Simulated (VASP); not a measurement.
# CdO in VASP: settings compared

CdO is run at these levels: LDA, PBE; tasks: single point.

All numbers are computed with VASP 6.6.1; they aren't measurements. Logs are shortened: lines on timing, memory, paths and dates and some standing lists are left out, and cuts for length are marked.

### Step 1. The cell of the first run

Symmetry: Fm-3m, No. 225, cubic system. The conventional cell has a = 4.699 Å, b = 4.699 Å, c = 4.699 Å, α = 90.00°, β = 90.00°, γ = 90.00°. Within 3.1 Å of Cd (site symmetry m-3m) lie 6 O at 2.35 Å. O (site symmetry m-3m) has 6 Cd at 2.35 Å within 3.1 Å.

### Step 2. Single point, LDA

Contents of INCAR:

```
PREC = Accurate
ENCUT = 600
EDIFF = 1E-6
ISMEAR = -1
SIGMA = 0.1
LREAL = False
LASPH = True
NELM = 120
ALGO = Normal
ISIF = 2
LWAVE = False
LCHARG = True
GGA = CA
LELF = True
LVHAR = True
NBANDS = 16
GGA_COMPAT = False
```

Contents of KPOINTS:

```
regular mesh
0
Gamma
  11 11 11
```

Contents of POSCAR:

```
CdO
1.0
    0.0000000000      2.3495000000      2.3495000000
    2.3495000000      0.0000000000      2.3495000000
    2.3495000000      2.3495000000      0.0000000000
Cd O
1 1
Direct
    0.0000000000      0.0000000000      0.0000000000
    0.5000000000      0.5000000000      0.5000000000
```

Potentials or basis: VASP PAW LDA potentials, release 64 (Cd, O).

Started as:

```console
> cat potpaw_LDA.64/Cd/POTCAR potpaw_LDA.64/O/POTCAR > POTCAR
> mpirun -np 1 vasp_std > vasp.out
```

OUTCAR:

```text
PREC = Accurate
   ENCUT = 600
   EDIFF = 1E-6
   ISMEAR = -1
   LREAL = False
   LASPH = True
   NELM = 120
   ISIF = 2
   GGA = CA

 ion  position               nearest neighbor table
   1  0.000  0.000  0.000-   2 2.35   2 2.35   2 2.35   2 2.35   2 2.35   2 2.35
   2  0.500  0.500  0.500-   1 2.35   1 2.35   1 2.35   1 2.35   1 2.35   1 2.35

  LATTYP: Found a face centered cubic cell.
 ALAT       =     4.6990000000

  Lattice vectors:

 A1 = (   0.0000000000,   2.3495000000,   2.3495000000)
 A2 = (   2.3495000000,   0.0000000000,   2.3495000000)
 A3 = (   2.3495000000,   2.3495000000,   0.0000000000)

Analysis of symmetry for initial positions (statically):
=====================================================================
 Subroutine PRICEL returns:
 Original cell was already a primitive cell.

 Routine SETGRP: Setting up the symmetry group for a
 face centered cubic supercell.

 Subroutine GETGRP returns: Found 48 space group operations
 (whereof 48 operations were pure point group operations)
 out of a pool of 48 trial point group operations.

The static configuration has the point symmetry O_h .

Analysis of symmetry for dynamics (positions and initial velocities):
=====================================================================
 Subroutine PRICEL returns:
 Original cell was already a primitive cell.

 Routine SETGRP: Setting up the symmetry group for a
 face centered cubic supercell.

 Subroutine GETGRP returns: Found 48 space group operations
 (whereof 48 operations were pure point group operations)
 out of a pool of 48 trial point group operations.

The dynamic configuration has the point symmetry O_h .

 Subroutine INISYM returns: Found 48 space group operations
 (whereof 48 operations are pure point group operations),
 and found     1 'primitive' translations

----------------------------------------------------------------------------------------

                                     Primitive cell

  volume of cell :      25.9392

  direct lattice vectors                    reciprocal lattice vectors
     0.000000000  2.349500000  2.349500000    -0.212811236  0.212811236  0.212811236
     2.349500000  0.000000000  2.349500000     0.212811236 -0.212811236  0.212811236
     2.349500000  2.349500000  0.000000000     0.212811236  0.212811236 -0.212811236

  length of vectors
     3.322694765  3.322694765  3.322694765     0.368599874  0.368599874  0.368599874

  position of ions in fractional coordinates (direct lattice)
     0.000000000  0.000000000  0.000000000
     0.500000000  0.500000000  0.500000000

  ion indices of the primitive-cell ions
   primitive index   ion index
                 1           1
                 2           2

----------------------------------------------------------------------------------------

 KPOINTS: regular mesh

Automatic generation of k-mesh.
 Grid dimensions read from file:
 generate k-points for:   11   11   11

 Generating k-lattice:

  Cartesian coordinates                     Fractional coordinates (reciprocal lattice)
    -0.019346476  0.019346476  0.019346476     0.090909091  0.000000000  0.000000000
     0.019346476 -0.019346476  0.019346476     0.000000000  0.090909091  0.000000000
     0.019346476  0.019346476 -0.019346476     0.000000000  0.000000000  0.090909091

  Length of vectors
     0.033509079  0.033509079  0.033509079

  Shift w.r.t. Gamma in fractional coordinates (k-lattice)
     0.000000000  0.000000000  0.000000000

 Subroutine IBZKPT returns following result:
 ===========================================

 Found     56 irreducible k-points:

 Following reciprocal coordinates:
            Coordinates               Weight
  0.000000  0.000000  0.000000      1.000000
  0.090909  0.000000  0.000000      8.000000
  0.181818  0.000000  0.000000      8.000000
  0.272727  0.000000  0.000000      8.000000
  0.363636  0.000000  0.000000      8.000000
  0.454545  0.000000  0.000000      8.000000
[... 16 lines left out ...]
 -0.272727  0.181818  0.000000     24.000000
 -0.181818  0.181818  0.000000     12.000000
 [... further k-points ...]
   k-points           NKPTS =     56   k-points in BZ     NKDIM =     56   number of bands    NBANDS=     16
   number of dos      NEDOS =    301   number of ions     NIONS =      2
   total plane-waves  NPLWV =  21952
   dimension x,y,z NGX =    28 NGY =   28 NGZ =   28
   dimension x,y,z NGXF=    56 NGYF=   56 NGZF=   56
   ions per type =               1   1
   NGX,Y,Z   is equivalent  to a cutoff of  14.01, 14.01, 14.01 a.u.
   NGXF,Y,Z  is equivalent  to a cutoff of  28.02, 28.02, 28.02 a.u.
 SYSTEM =  unknown system
   PREC   = accura    normal or accurate (medium, high low for compatibility)
   ISTART =      0    job   : 0-new  1-cont  2-samecut
   ICHARG =      2    charge: 1-file 2-atom 10-const
   ISPIN  =      1    spin polarized calculation?
   LNONCOLLINEAR =      F non collinear calculations
   LSORBIT =      F    spin-orbit coupling
   LASPH  =      T    aspherical Exc in radial PAW
   ENCUT  =  600.0 eV  44.10 Ry    6.64 a.u.   6.64  6.64  6.64*2*pi/ulx,y,z
   NELM   =    120;   NELMIN=  2; NELMDL= -5     # of ELM steps
   EDIFF  = 0.1E-05   stopping-criterion for ELM
   LREAL  =      F    real-space projection
   EDIFFG = 0.1E-04   stopping-criterion for IOM
   NSW    =      0    number of steps for IOM
   IBRION =     -1    ionic relax: 0-MD 1-quasi-New 2-CG
   NFREE  =      0    steps in history (QN), initial steepest desc. (CG)
   ISIF   =      2    stress and relaxation
   ISYM   =      2    0-nonsym 1-usesym 2-fastsym
   POTIM  = 0.5000    time-step for ionic-motion
   TEBEG  =    0.0;   TEEND  =   0.0 temperature during run
   PSTRESS=    0.0 pullay stress
   NELECT =      18.0000    total number of electrons
   NUPDOWN=      -1.0000    fix difference up-down
   EMIN   =  10.00;   EMAX   =-10.00  energy-range for DOS
   EFERMI =   0.00;   METHOD = LEGACY
   ISMEAR =    -1;   SIGMA  =   0.10  broadening in eV -4-tet -1-fermi 0-gaus
   EFERMI_NEDOS =   21; number of points for ismear=-14 and -15
   IALGO  =     38    algorithm
   IMIX   =      4    mixing-type and parameters
     AMIX     =   0.40;   BMIX     =  1.00
     AMIX_MAG =   1.60;   BMIX_MAG =  1.00
  volume/ion in A,a.u.               =      12.97        87.52
  Fermi-wavevector in a.u.,A,eV,Ry     =   1.449373  2.738918 28.581522  2.100683
  Thomas-Fermi vector in A             =   2.567107
   LORBIT       =      0    0 simple, 1 ext, 2 COOP (PROOUT), +10 PAW based schemes
   GGA     = CA    functional components
   LHFCALC =     F    Hartree Fock is set to
   AEXX    =    0.0000 exact exchange contribution
   IVDW    =     0    specifies the selected vdW correction
   LEPSILON=     F    determine dielectric tensor
   LRPA    =     F    only Hartree local field effects (RPA)
 non-spin polarized calculation
  energy-cutoff  :      600.00
  volume of cell :       25.94
 maximum number of plane-waves:       893
   NGX = 13   NGY = 13   NGZ = 13

 number of electron      18.0000002 magnetization

 Free energy of the ion-electron system (eV)
  ---------------------------------------------------
  ext. energy  EPLUGINS =         0.00000000
  ---------------------------------------------------
  free energy    TOTEN  =        -9.33399161 eV

  energy without entropy =       -9.33065849  energy(sigma->0) =       -9.33232505

 E-fermi :   2.0893     XC(G=0): -12.1973

 val. band max:        1.7562090756   @ k =   0.4545   0.0000   0.0000
 cond. band min:       2.1900312781   @ k =   0.0909   0.0000   0.0000
 fundamental gap:      0.4338222025
 Fermi energy:         2.0893078877

 k-point     1 :       0.0000    0.0000    0.0000
  band No.  band energies     occupation
      1     -15.3410      2.00000
      2      -4.8929      2.00000
      3      -4.8929      2.00000
      4      -4.8929      2.00000
      5      -4.5906      2.00000
      6      -4.5906      2.00000
[... 8 lines left out ...]
     15      19.6641      0.00000
     16      19.6641      0.00000

 k-point     2 :       0.0909    0.0000    0.0000
  band No.  band energies     occupation
      1     -15.2800      2.00000
      2      -4.9280      2.00000
      3      -4.8773      2.00000
      4      -4.8773      2.00000
      5      -4.6506      2.00000
      6      -4.6506      2.00000
[... 8 lines left out ...]
     15      19.9705      0.00000
     16      19.9705      0.00000

 k-point     3 :       0.1818    0.0000    0.0000
  band No.  band energies     occupation
      1     -15.1115      2.00000
      2      -5.0588      2.00000
      3      -4.9637      2.00000
      4      -4.9637      2.00000
      5      -4.6664      2.00000
      6      -4.6664      2.00000
[... 8 lines left out ...]
     15      20.5393      0.00000
     16      20.5393      0.00000

 k-point     4 :       0.2727    0.0000    0.0000
  band No.  band energies     occupation
      1     -14.8783      2.00000
      2      -5.3217      2.00000
      3      -5.1871      2.00000
      4      -5.1871      2.00000
      5      -4.5457      2.00000
      6      -4.5457      2.00000
[... 8 lines left out ...]
     15      21.3512      0.00000
     16      21.3512      0.00000
[... 324 lines left out ...]
 k-point    22 :      -0.3636    0.1818    0.0000
  band No.  band energies     occupation
      1     -14.5360      2.00000
      2      -5.6387      2.00000
      3      -5.3717      2.00000
      4      -5.1962      2.00000
      5      -4.4088      2.00000
      6      -4.2923      2.00000
[... 8 lines left out ...]
     15      21.6435      0.00000
     16      22.1457      0.00000

 k-point    23 :      -0.2727    0.1818    0.0000
  band No.  band energies     occupation
      1     -14.6584      2.00000
      2      -5.5283      2.00000
      3      -5.3443      2.00000
      4      -5.1347      2.00000
      5      -4.5440      2.00000
      6      -4.2886      2.00000
[... 8 lines left out ...]
     15      21.4715      0.00000
     16      21.9857      0.00000

 k-point    24 :      -0.1818    0.1818    0.0000
  band No.  band energies     occupation
      1     -14.8328      2.00000
      2      -5.3271      2.00000
      3      -5.2350      2.00000
      4      -5.0933      2.00000
      5      -4.6663      2.00000
      6      -4.3635      2.00000
[... 8 lines left out ...]
     15      20.5594      0.00000
     16      22.4429      0.00000

 [... further k-points ...]

------------------------ aborting loop because EDIFF is reached ----------------------------------------

  FORCE on cell =-STRESS in cart. coord.  units (eV):
  Direction    XX          YY          ZZ          XY          YZ          ZX
  --------------------------------------------------------------------------------------
  -------------------------------------------------------------------------------------
  Total       -0.7350739     -0.7350739     -0.7350739      0.0000000      0.0000000     -0.0000000
  in kB      -45.4030715    -45.4030715    -45.4030715      0.0000000      0.0000000     -0.0000000
  external PRESSURE =     -45.4030715 kB  Pullay stress =       0.0000000 kB

 VOLUME and BASIS-vectors are now :
 -----------------------------------------------------------------------------
  energy-cutoff  :      600.00
  volume of cell :       25.94
      direct lattice vectors                 reciprocal lattice vectors
     0.000000000  2.349500000  2.349500000    -0.212811236  0.212811236  0.212811236
     2.349500000  0.000000000  2.349500000     0.212811236 -0.212811236  0.212811236
     2.349500000  2.349500000  0.000000000     0.212811236  0.212811236 -0.212811236

 POSITION                                       TOTAL-FORCE (eV/Angst)
 -----------------------------------------------------------------------------------
      0.00000      0.00000      0.00000         0.000000     -0.000000      0.000000
      2.34950      2.34950      2.34950         0.000000      0.000000     -0.000000
 -----------------------------------------------------------------------------------
    total drift:                                0.000000      0.000000      0.000000

  FREE ENERGIE OF THE ION-ELECTRON SYSTEM (eV)
  ---------------------------------------------------
  free  energy   TOTEN  =        -9.3339916131 eV

  energy  without entropy=       -9.3306584877  energy(sigma->0) =       -9.33232505
```

Run time: 16 s. Hardware: 1 thread of Intel Xeon 8259CL, shared host; peak memory 0.16 GiB.

What came out:

- Free energy: -9.3340 eV
- Pressure: -4.5 GPa
- Band gap on the k mesh: zero (bands 9 and 10 overlap by 0.48 eV)

Levels at points of the mesh, in eV from the Fermi level:
| k point | band 5 | band 6 | band 7 | band 8 | band 9 | band 10 | band 11 | band 12 | band 13 | band 14 |
| --- | --- | --- | --- | --- | --- | --- | --- | --- | --- | --- |
| (0.00, 0.00, 0.00) | -6.68 | -6.68 | -1.68 | -1.68 | -1.68 | -0.82 | 14.50 | 16.57 | 16.57 | 16.57 |

Caveat: the cell stands under tension; semilocal functionals underestimate gaps, and a narrow one can read as zero.

### Step 3. Single point, LDA

Contents of INCAR:

```
SYSTEM = CdO
  ALGO = Normal
  EDIFF = 1E-6
  ENCUT = 600
  GGA_COMPAT = .False.
  ISIF = 2
  ISMEAR = -1
  LASPH = .True.
  LCHARG = .False.
  LREAL = .False.
  LWAVE = .False.
  NBANDS = 16
  NELM = 120
  PREC = Accurate
  SIGMA = 0.1
```

Contents of KPOINTS:

```
k-points
0
Gamma
  13 13 13
  0 0 0
```

POSCAR is that of step 2.

Potentials or basis: VASP PAW LDA potentials, release 64 (Cd, O).

Started as:

```console
> cat potpaw_LDA.64/Cd/POTCAR potpaw_LDA.64/O/POTCAR > POTCAR
> mpirun -np 1 vasp_std > vasp.out
```

OUTCAR:

```text
SYSTEM = CdO
   EDIFF = 1E-6
   ENCUT = 600
   ISIF = 2
   ISMEAR = -1
   LASPH = .True.
   LREAL = .False.
   NELM = 120
   PREC = Accurate

 ion  position               nearest neighbor table
   1  0.000  0.000  0.000-   2 2.35   2 2.35   2 2.35   2 2.35   2 2.35   2 2.35
   2  0.500  0.500  0.500-   1 2.35   1 2.35   1 2.35   1 2.35   1 2.35   1 2.35

  LATTYP: Found a face centered cubic cell.
 ALAT       =     4.6990000000

  Lattice vectors:

 A1 = (   0.0000000000,   2.3495000000,   2.3495000000)
 A2 = (   2.3495000000,   0.0000000000,   2.3495000000)
 A3 = (   2.3495000000,   2.3495000000,   0.0000000000)

Analysis of symmetry for initial positions (statically):
=====================================================================
 Subroutine PRICEL returns:
 Original cell was already a primitive cell.

 Routine SETGRP: Setting up the symmetry group for a
 face centered cubic supercell.

 Subroutine GETGRP returns: Found 48 space group operations
 (whereof 48 operations were pure point group operations)
 out of a pool of 48 trial point group operations.

The static configuration has the point symmetry O_h .

Analysis of symmetry for dynamics (positions and initial velocities):
=====================================================================
 Subroutine PRICEL returns:
[... 160 lines left out ...]
 fundamental gap:      0.2348321936
 Fermi energy:         2.0573925818

 k-point     1 :       0.0000    0.0000    0.0000
  band No.  band energies     occupation
      1     -15.3420      2.00000
      2      -4.8933      2.00000
      3      -4.8933      2.00000
      4      -4.8933      2.00000
      5      -4.5912      2.00000
      6      -4.5912      2.00000
[... 433 lines left out ...]
      3      -5.3504      2.00000
      4      -5.2488      2.00000
      5      -4.4442      2.00000
      6      -4.2950      2.00000
[... 8 lines left out ...]
     15      22.5857      0.00000
     16      24.0677      0.00000

 [... further k-points ...]

------------------------ aborting loop because EDIFF is reached ----------------------------------------

  FORCE on cell =-STRESS in cart. coord.  units (eV):
  Direction    XX          YY          ZZ          XY          YZ          ZX
  --------------------------------------------------------------------------------------
  -------------------------------------------------------------------------------------
  Total       -0.7333507     -0.7333507     -0.7333507     -0.0000000     -0.0000000     -0.0000000
  in kB      -45.2966386    -45.2966386    -45.2966386     -0.0000000     -0.0000000     -0.0000000
  external PRESSURE =     -45.2966386 kB  Pullay stress =       0.0000000 kB

 VOLUME and BASIS-vectors are now :
 -----------------------------------------------------------------------------
  energy-cutoff  :      600.00
  volume of cell :       25.94
      direct lattice vectors                 reciprocal lattice vectors
     0.000000000  2.349500000  2.349500000    -0.212811236  0.212811236  0.212811236
     2.349500000  0.000000000  2.349500000     0.212811236 -0.212811236  0.212811236
     2.349500000  2.349500000  0.000000000     0.212811236  0.212811236 -0.212811236

 POSITION                                       TOTAL-FORCE (eV/Angst)
 -----------------------------------------------------------------------------------
      0.00000      0.00000      0.00000         0.000000      0.000000     -0.000000
      2.34950      2.34950      2.34950        -0.000000     -0.000000      0.000000
 -----------------------------------------------------------------------------------
    total drift:                                0.000000      0.000000      0.000000

  FREE ENERGIE OF THE ION-ELECTRON SYSTEM (eV)
  ---------------------------------------------------
  free  energy   TOTEN  =        -9.3341616753 eV

  energy  without entropy=       -9.3302617841  energy(sigma->0) =       -9.33221173
```

OSZICAR:

```text
N       E                     dE             d eps       ncg     rms          rms(c)
DAV:   1     0.125723030243E+03    0.12572E+03   -0.11347E+04  2816   0.129E+03
DAV:   2    -0.724784606817E+01   -0.13297E+03   -0.12153E+03  3040   0.308E+02
DAV:   3    -0.110099547912E+02   -0.37621E+01   -0.37552E+01  3240   0.568E+01
DAV:   4    -0.110197546793E+02   -0.97999E-02   -0.97997E-02  3432   0.279E+00
DAV:   5    -0.110197835489E+02   -0.28870E-04   -0.28870E-04  3432   0.138E-01    0.104E+01
DAV:   6    -0.943487483241E+01    0.15849E+01   -0.45163E+00  3664   0.368E+01    0.933E+00
DAV:   7    -0.936636652049E+01    0.68508E-01   -0.64292E-01  2904   0.790E+00    0.481E+00
DAV:   8    -0.933787626567E+01    0.28490E-01   -0.12514E-01  2872   0.291E+00    0.670E-01
DAV:   9    -0.933421380709E+01    0.36625E-02   -0.70380E-03  3360   0.853E-01    0.134E-01
DAV:  10    -0.933415898561E+01    0.54821E-04   -0.94760E-04  2968   0.284E-01    0.599E-02
DAV:  11    -0.933416308558E+01   -0.41000E-05   -0.36419E-05  3280   0.693E-02    0.101E-02
DAV:  12    -0.933416166665E+01    0.14189E-05   -0.43705E-06  3176   0.276E-02    0.265E-03
DAV:  13    -0.933416167531E+01   -0.86663E-08   -0.28394E-07  1584   0.502E-03
   1 F= -.93341617E+01 E0= -.93322117E+01  d E =-.389989E-02
```

It took 30 s on 1 thread of Intel Xeon 8259CL, shared host; peak memory 0.17 GiB.

What came out:

- Free energy: -9.3342 eV
- Pressure: -4.5 GPa
- Band gap on the k mesh: zero (bands 9 and 10 overlap by 0.49 eV)

Levels at points of the mesh, in eV from the Fermi level:
| k point | band 5 | band 6 | band 7 | band 8 | band 9 | band 10 | band 11 | band 12 | band 13 | band 14 |
| --- | --- | --- | --- | --- | --- | --- | --- | --- | --- | --- |
| (0.00, 0.00, 0.00) | -6.65 | -6.65 | -1.65 | -1.65 | -1.65 | -0.79 | 14.54 | 16.60 | 16.60 | 16.60 |

Caveat: the cell stands under tension; semilocal functionals underestimate gaps, and a narrow one can read as zero.

(Part 1 of 2 ends here.)

The gap in the log of VASP goes by the Fermi energy; the results here count the filled bands.